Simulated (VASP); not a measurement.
Input of a VASP 6.6.1 run:

The input INCAR:

```
  PREC = Accurate
  ENCUT = 520
  EDIFF = 1E-6
  ISMEAR = 0
  SIGMA = 0.05
  LREAL = F
  LASPH = T
  NELM = 100
  ALGO = Normal
  ISIF = 2
  LWAVE = F
  LCHARG = T
  GGA = PS
  LELF = T
  LVHAR = T
  NBANDS = 24
```

KPOINTS

```
Automatic mesh
0
Gamma
  4 4 4
```

Contents of POSCAR:

```
AcP
1.0
    4.7852034167      0.0000000000      0.0000000000
   -2.3926017083      4.1441077212      0.0000000000
    0.0000000000      0.0000000000      6.6694020541
Ac P
2 2
Direct
    0.3333333333      0.6666666667      0.2500000000
    0.6666666667      0.3333333333      0.7500000000
    0.0000000000      0.0000000000      0.0000000000
    0.0000000000      0.0000000000      0.5000000000
```

Potentials or basis: VASP PAW PBE potentials, release 64 (Ac, P).

Command:

```console
$ cat potpaw_PBE.64/Ac/POTCAR potpaw_PBE.64/P/POTCAR > POTCAR
$ mpirun -np 1 vasp_std > vasp.out
```

Q: Estimate the pressure.

A: -7.1 GPa.

Q: What does it give for the band gap on the k mesh?

A: 0.25 eV (least direct gap 0.31 eV).

Stress tensor (GPa, compression positive):
```
-9.76  0.00  0.00
 0.00 -9.76  0.00
 0.00  0.00 -1.70
```

Caveat: the stress differs along the axes, from -10 to -2 GPa; the PAW data sets were made with another functional, which shifts forces and pressure a little; spin-orbit coupling is left out, which moves the levels of the heavy elements. A k mesh can miss the band edges.

Cost: the PBEsol single point behind this (4 atoms in its input) took 42 s (wall time) on one MPI rank of Intel Xeon Platinum 8259CL (Skylake/Cascade Lake). The host was shared with other jobs, which can slow a run.
